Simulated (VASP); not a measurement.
# TaSi2 (C2) in VASP: single point with PBEsol

Aim: the single point of TaSi2 with PBEsol.

Program: VASP 6.6.1. These are calculated values, not measurements. Logs are shortened: lines on timing, memory, paths and dates and some standing lists are left out, and cuts for length are marked.

### Step 1. The cell of the first run

The structure is monoclinic, space group C2 (No. 5). The conventional cell has a = 4.761 Å, b = 8.246 Å, c = 13.250 Å, α = 90.00°, β = 98.26°, γ = 90.00°. Ta (site symmetry 1) has 1 Ta at 2.24 Å and 8 Si at 2.60 to 2.81 Å within 3.0 Å. Ta (site symmetry 1) has 10 Si at 2.60 to 2.81 Å and 4 Ta at 3.23 Å within 3.4 Å. Within 3.4 Å of Ta (site symmetry 1) lie 10 Si at 2.60 to 2.81 Å and 4 Ta at 3.23 Å. Si (site symmetry 1) has 5 Si at 2.26 to 2.81 Å and 4 Ta at 2.60 to 2.81 Å within 3.0 Å. Si (site symmetry 1) has 9 Si at 2.55 to 3.31 Å and 5 Ta at 2.60 to 2.81 Å within 3.4 Å. Si (site symmetry 1) has 5 Si at 2.22 to 2.81 Å and 4 Ta at 2.60 to 2.81 Å within 2.9 Å. Si (site symmetry 1) has 9 Si at 2.55 to 3.31 Å and 5 Ta at 2.60 to 2.81 Å within 3.4 Å. Si (site symmetry 1) has 9 Si at 2.55 to 3.31 Å and 5 Ta at 2.60 to 2.81 Å within 3.4 Å.

### Step 2. Single point, PBEsol (the part above a cut slid along it)

Contents of INCAR:

```
PREC = Accurate
ENCUT = 520
EDIFF = 1E-6
ISMEAR = 0
SIGMA = 0.15
LREAL = Auto
LASPH = T
NELM = 100
ALGO = Normal
ISIF = 2
LWAVE = F
LCHARG = T
GGA = PS
LELF = T
LVHAR = T
NBANDS = 72
```

Contents of KPOINTS:

```
Automatic mesh
0
Gamma
  9 9 3
```

Contents of POSCAR:

```
TaSi2
1.0
   -4.7609902395      0.0000000000      0.0000000000
   -2.3804951198     -4.1231384946      0.0000000000
   -0.9521980479      1.6492553978     13.1122860716
Ta Si
6 12
Direct
    0.4666600000      0.0333400000      0.0833500000
    0.2666600000      0.2333400000      0.5833500000
   -0.3666733333      0.8666733333      0.9166833333
   -0.1666733333      0.6666733333      0.4166833333
    0.1999933333      0.8000066667      0.7500166667
    0.3999933333      0.6000066667      0.2500166667
    0.1259427539      0.7147744921      0.0833500000
   -0.0740572461      0.9147744921      0.5833500000
   -0.0481078255      1.2073905794      0.9166833333
    0.1518921745      1.0073905794      0.4166833333
   -0.1407239127      0.4592894206      0.7500166667
    0.0592760873      0.2592894206      0.2500166667
    0.8073772461      0.3519055079      0.0833500000
    0.6073772461      0.5519055079      0.5833500000
    0.3147611588      0.5259560873      0.9166833333
    0.5147611588      0.3259560873      0.4166833333
    0.5407105794      1.1407239127      0.7500166667
    0.7407105794      0.9407239127      0.2500166667
```

Potentials or basis: VASP PAW PBE potentials, release 64 (Ta_pv, Si).

Run with:

```sh
$ cat potpaw_PBE.64/Ta_pv/POTCAR potpaw_PBE.64/Si/POTCAR > POTCAR
$ mpirun -np 1 vasp_std > vasp.out
```

OUTCAR:

```text
PREC = Accurate
   ENCUT = 520
   EDIFF = 1E-6
   ISMEAR = 0
   LREAL = Auto
   LASPH = T
   NELM = 100
   ISIF = 2
   GGA = PS

 ion  position               nearest neighbor table
   1  0.467  0.033  0.083-   3 2.24  12 2.60  18 2.60  13 2.72   7 2.72   7 2.72  13 2.72   7 2.81
                            13 2.81  15 3.19   6 3.23   6 3.23   9 3.25
   2  0.267  0.233  0.583-  11 2.60  17 2.60  16 2.60  10 2.60  14 2.72   8 2.72   8 2.72  14 2.72
                            14 2.81   8 2.81   4 3.23   5 3.23   5 3.23   4 3.23
   3  0.633  0.867  0.917-   1 2.24  17 2.60  11 2.60  15 2.72   9 2.72   9 2.72  15 2.72  15 2.81
                             9 2.81   7 3.19   5 3.23   5 3.23  13 3.25
   4  0.833  0.667  0.417-  18 2.60  12 2.60  14 2.60   8 2.60  16 2.72  10 2.72  10 2.72  16 2.72
                            16 2.81  10 2.81   6 3.23   6 3.23   2 3.23   2 3.23
   5  0.200  0.800  0.750-  15 2.60   9 2.60   8 2.60  14 2.60  17 2.72  11 2.72  11 2.72  17 2.72
                            11 2.81  17 2.81   3 3.23   3 3.23   2 3.23   2 3.23
   6  0.400  0.600  0.250-  16 2.60  10 2.60   7 2.60  13 2.60  18 2.72  12 2.72  12 2.72  18 2.72
                            12 2.81  18 2.81   4 3.23   4 3.23   1 3.23   1 3.23
   7  0.126  0.715  0.083-  15 2.26  18 2.55   6 2.60  13 2.63   1 2.72   1 2.72   1 2.81  13 2.81
                            13 2.81   3 3.19
   8  0.926  0.915  0.583-  17 2.55  10 2.55   4 2.60   5 2.60  14 2.63   2 2.72   2 2.72   2 2.81
                            14 2.81  14 2.81
   9  0.952  0.207  0.917-  13 2.22  11 2.55   5 2.60  15 2.63   3 2.72   3 2.72   3 2.81  15 2.81
                            15 2.81   1 3.25
  10  0.152  0.007  0.417-  12 2.55   8 2.55   6 2.60   2 2.60  16 2.63   4 2.72   4 2.72   4 2.81
                            16 2.81  16 2.81
  11  0.859  0.459  0.750-   9 2.55  14 2.55   3 2.60   2 2.60  17 2.63   5 2.72   5 2.72   5 2.81
                            17 2.81  17 2.81
  12  0.059  0.259  0.250-  10 2.55  13 2.55   4 2.60   1 2.60  18 2.63   6 2.72   6 2.72   6 2.81
                            18 2.81  18 2.81
  13  0.807  0.352  0.083-   9 2.22  12 2.55   6 2.60   7 2.63   1 2.72   1 2.72   1 2.81   7 2.81
                             7 2.81   3 3.25
  14  0.607  0.552  0.583-  11 2.55  16 2.55   4 2.60   5 2.60   8 2.63   2 2.72   2 2.72   2 2.81
                             8 2.81   8 2.81
  15  0.315  0.526  0.917-   7 2.26  17 2.55   5 2.60   9 2.63   3 2.72   3 2.72   3 2.81   9 2.81
                             9 2.81   1 3.19
  16  0.515  0.326  0.417-  18 2.55  14 2.55   6 2.60   2 2.60  10 2.63   4 2.72   4 2.72   4 2.81
                            10 2.81  10 2.81
  17  0.541  0.141  0.750-  15 2.55   8 2.55   3 2.60   2 2.60  11 2.63   5 2.72   5 2.72   5 2.81
                            11 2.81  11 2.81
  18  0.741  0.941  0.250-  16 2.55   7 2.55   4 2.60   1 2.60  12 2.63   6 2.72   6 2.72   6 2.81
                            12 2.81  12 2.81

  LATTYP: Found a base centered monoclinic cell.
 ALAT       =     4.7609902395
 B/A-ratio  =     1.7320508076
 C/A-ratio  =     2.7830049207
 COS(beta)  =    -0.1437295339

  Lattice vectors:

 A1 = (  -2.3804951198,  -4.1231384946,   0.0000000000)
 A2 = (   4.7609902395,   0.0000000000,   0.0000000000)
 A3 = (  -0.9521980479,   1.6492553978,  13.1122860716)

Analysis of symmetry for initial positions (statically):
=====================================================================
 Subroutine PRICEL returns:
 Original cell was already a primitive cell.

 Routine SETGRP: Setting up the symmetry group for a
 base centered monoclinic supercell.

 Subroutine GETGRP returns: Found  2 space group operations
 (whereof  1 operations were pure point group operations)
 out of a pool of  4 trial point group operations.

The static configuration has the point symmetry C_1 .
 The point group associated with its full space group is C_2 .

Analysis of symmetry for dynamics (positions and initial velocities):
=====================================================================
 Subroutine PRICEL returns:
 Original cell was already a primitive cell.

 Routine SETGRP: Setting up the symmetry group for a
 base centered monoclinic supercell.

 Subroutine GETGRP returns: Found  2 space group operations
 (whereof  1 operations were pure point group operations)
 out of a pool of  4 trial point group operations.

The dynamic configuration has the point symmetry C_1 .
 The point group associated with its full space group is C_2 .

 Subroutine INISYM returns: Found  2 space group operations
 (whereof  1 operations are pure point group operations),
[... 63 lines left out ...]
 generate k-points for:    9    9    3

 Generating k-lattice:

  Cartesian coordinates                     Fractional coordinates (reciprocal lattice)
    -0.023337815  0.013474094 -0.003389527     0.111111111  0.000000000 -0.000000000
     0.000000000 -0.026948188  0.003389527     0.000000000  0.111111111  0.000000000
     0.000000000  0.000000000  0.025421451     0.000000000  0.000000000  0.333333333

  Length of vectors
     0.027160518  0.027160518  0.025421451

  Shift w.r.t. Gamma in fractional coordinates (k-lattice)
     0.000000000  0.000000000  0.000000000

 Subroutine IBZKPT returns following result:
 ===========================================

 Found     70 irreducible k-points:

 Following reciprocal coordinates:
            Coordinates               Weight
  0.000000  0.000000  0.000000      1.000000
  0.111111  0.000000  0.000000      4.000000
  0.222222 -0.000000  0.000000      4.000000
  0.333333  0.000000  0.000000      4.000000
  0.444444 -0.000000  0.000000      4.000000
  0.111111  0.111111  0.000000      2.000000
[... 16 lines left out ...]
 -0.333333  0.333333  0.000000      2.000000
  0.444444  0.444444  0.000000      2.000000
 [... further k-points ...]
   k-points           NKPTS =     70   k-points in BZ     NKDIM =     70   number of bands    NBANDS=     72
   number of dos      NEDOS =    301   number of ions     NIONS =     18
   total plane-waves  NPLWV = 129600
   dimension x,y,z NGX =    36 NGY =   36 NGZ =  100
   dimension x,y,z NGXF=    72 NGYF=   72 NGZF=  200
   ions per type =               6  12
   NGX,Y,Z   is equivalent  to a cutoff of  12.57, 12.57, 12.55 a.u.
   NGXF,Y,Z  is equivalent  to a cutoff of  25.14, 25.14, 25.09 a.u.
 SYSTEM =  unknown system
   PREC   = accura    normal or accurate (medium, high low for compatibility)
   ISTART =      0    job   : 0-new  1-cont  2-samecut
   ICHARG =      2    charge: 1-file 2-atom 10-const
   ISPIN  =      1    spin polarized calculation?
   LNONCOLLINEAR =      F non collinear calculations
   LSORBIT =      F    spin-orbit coupling
   LASPH  =      T    aspherical Exc in radial PAW
   ENCUT  =  520.0 eV  38.22 Ry    6.18 a.u.   8.85  8.85 24.64*2*pi/ulx,y,z
   NELM   =    100;   NELMIN=  2; NELMDL= -5     # of ELM steps
   EDIFF  = 0.1E-05   stopping-criterion for ELM
   LREAL  =      T    real-space projection
   EDIFFG = 0.1E-04   stopping-criterion for IOM
   NSW    =      0    number of steps for IOM
   IBRION =     -1    ionic relax: 0-MD 1-quasi-New 2-CG
   NFREE  =      0    steps in history (QN), initial steepest desc. (CG)
   ISIF   =      2    stress and relaxation
   ISYM   =      2    0-nonsym 1-usesym 2-fastsym
   POTIM  = 0.5000    time-step for ionic-motion
   TEBEG  =    0.0;   TEEND  =   0.0 temperature during run
   PSTRESS=    0.0 pullay stress
   NELECT =     114.0000    total number of electrons
   NUPDOWN=      -1.0000    fix difference up-down
   EMIN   =  10.00;   EMAX   =-10.00  energy-range for DOS
   EFERMI =   0.00;   METHOD = LEGACY
   ISMEAR =     0;   SIGMA  =   0.15  broadening in eV -4-tet -1-fermi 0-gaus
   EFERMI_NEDOS =   21; number of points for ismear=-14 and -15
   IALGO  =     38    algorithm
   IMIX   =      4    mixing-type and parameters
     AMIX     =   0.40;   BMIX     =  1.00
     AMIX_MAG =   1.60;   BMIX_MAG =  1.00
  volume/ion in A,a.u.               =      14.30        96.50
  Fermi-wavevector in a.u.,A,eV,Ry     =   1.247887  2.358164 21.187289  1.557222
  Thomas-Fermi vector in A             =   2.381999
   LORBIT       =      0    0 simple, 1 ext, 2 COOP (PROOUT), +10 PAW based schemes
   GGA     = PS    functional components
   LHFCALC =     F    Hartree Fock is set to
   AEXX    =    0.0000 exact exchange contribution
   IVDW    =     0    specifies the selected vdW correction
   LEPSILON=     F    determine dielectric tensor
   LRPA    =     F    only Hartree local field effects (RPA)
 non-spin polarized calculation
 Gauss-broadening in eV      SIGMA  =   0.15
  energy-cutoff  :      520.00
  volume of cell :      257.40
 maximum number of plane-waves:      6962
   NGX = 17   NGY = 17   NGZ = 49

 number of electron     114.0000001 magnetization

 Free energy of the ion-electron system (eV)
  ---------------------------------------------------
  ext. energy  EPLUGINS =         0.00000000
  ---------------------------------------------------
  free energy    TOTEN  =      -149.67579164 eV

  energy without entropy =     -149.59255678  energy(sigma->0) =     -149.63417421

 E-fermi :   9.3266     XC(G=0): -12.1923

 val. band max:        9.3181911802   @ k =   0.1111  -0.2222   0.3333
 cond. band min:       9.3280064229   @ k =   0.1111   0.3333   0.3333
 fundamental gap:      0.0098152427
 Fermi energy:         9.3266404349

 k-point     1 :       0.0000    0.0000    0.0000
  band No.  band energies     occupation
      1     -26.1819      2.00000
      2     -24.9819      2.00000
      3     -24.9449      2.00000
      4     -24.9300      2.00000
      5     -24.8973      2.00000
      6     -24.8825      2.00000
[... 1717 lines left out ...]
     68      11.9808      0.00000
     69      12.3652      0.00000

 [... further k-points ...]

 [bands above 69 left out]

------------------------ aborting loop because EDIFF is reached ----------------------------------------

  FORCE on cell =-STRESS in cart. coord.  units (eV):
  Direction    XX          YY          ZZ          XY          YZ          ZX
  --------------------------------------------------------------------------------------
  -------------------------------------------------------------------------------------
  Total       -0.8161956      1.3705011     26.2413277     -1.8937349     -3.3880145      1.9560717
  in kB       -5.0804387      8.5307327    163.3400779    -11.7876202    -21.0888170     12.1756380
  external PRESSURE =      55.5967906 kB  Pullay stress =       0.0000000 kB

 VOLUME and BASIS-vectors are now :
 -----------------------------------------------------------------------------
  energy-cutoff  :      520.00
  volume of cell :      257.40
      direct lattice vectors                 reciprocal lattice vectors
    -4.760990239  0.000000000  0.000000000    -0.210040338  0.121266846 -0.030505741
    -2.380495120 -4.123138495  0.000000000     0.000000000 -0.242533692  0.030505741
    -0.952198048  1.649255398 13.112286072     0.000000000  0.000000000  0.076264352

 POSITION                                       TOTAL-FORCE (eV/Angst)
 -----------------------------------------------------------------------------------
     -2.38050     -0.00000      1.09291         1.546206     -2.088734      7.640901
     -2.38050     -0.00000      7.64905         0.020560      0.011728     -0.117104
     -5.95124     -2.06157     12.01981        -1.035794      2.383421     -7.640901
     -5.95124     -2.06157      5.46367         0.020436      0.011941      0.117104
     -3.57074     -2.06157      9.83443        -0.030844     -0.274025     -0.085652
     -3.57074     -2.06157      3.27829        -0.252735      0.110301      0.085652
[... 10 lines left out ...]
     -3.62347      0.65674      9.83443         0.075922      0.087380     -0.122733
     -6.00397     -3.46639      3.27829         0.113634      0.022060      0.122733
 -----------------------------------------------------------------------------------
    total drift:                               -0.000679     -0.000392      0.000002

  FREE ENERGIE OF THE ION-ELECTRON SYSTEM (eV)
  ---------------------------------------------------
  free  energy   TOTEN  =      -149.6757916371 eV

  energy  without entropy=     -149.5925567837  energy(sigma->0) =     -149.63417421
```

It took 54 min on 1 thread of Intel Xeon 8259CL, shared host; peak memory 0.87 GiB.

What came out:

| Item | Value |
| --- | --- |
| Free energy | -149.6758 eV |
| Pressure | 5.6 GPa |
| Largest force | 8.071 eV/Å |
| Band gap on the k mesh | zero (bands 57 and 58 overlap by 0.73 eV) |

Forces on the atoms (eV/Å):
```
Ta   1.546 -2.089  7.641
Ta   0.021  0.012 -0.117
Ta  -1.036  2.383 -7.641
Ta   0.020  0.012  0.117
Ta  -0.031 -0.274 -0.086
Ta  -0.253  0.110  0.086
Si   0.793 -0.041  0.827
Si   0.024  0.004 -0.026
Si  -0.869 -0.197 -1.654
Si  -0.014 -0.001  0.042
Si   0.029 -0.229  0.032
Si  -0.184  0.139 -0.032
Si  -0.605 -0.654  1.654
Si  -0.008 -0.012 -0.042
Si   0.361  0.707 -0.827
Si   0.015  0.019  0.026
Si   0.076  0.087 -0.123
Si   0.114  0.022  0.123
```

Caveat: the cell differs from its parent crystal (the part above a cut slid along it); the stress differs along the axes, from -1 to 16 GPa; the PAW data sets were made with another functional, which shifts forces and pressure a little; spin-orbit coupling is left out, which moves the levels of the heavy elements.
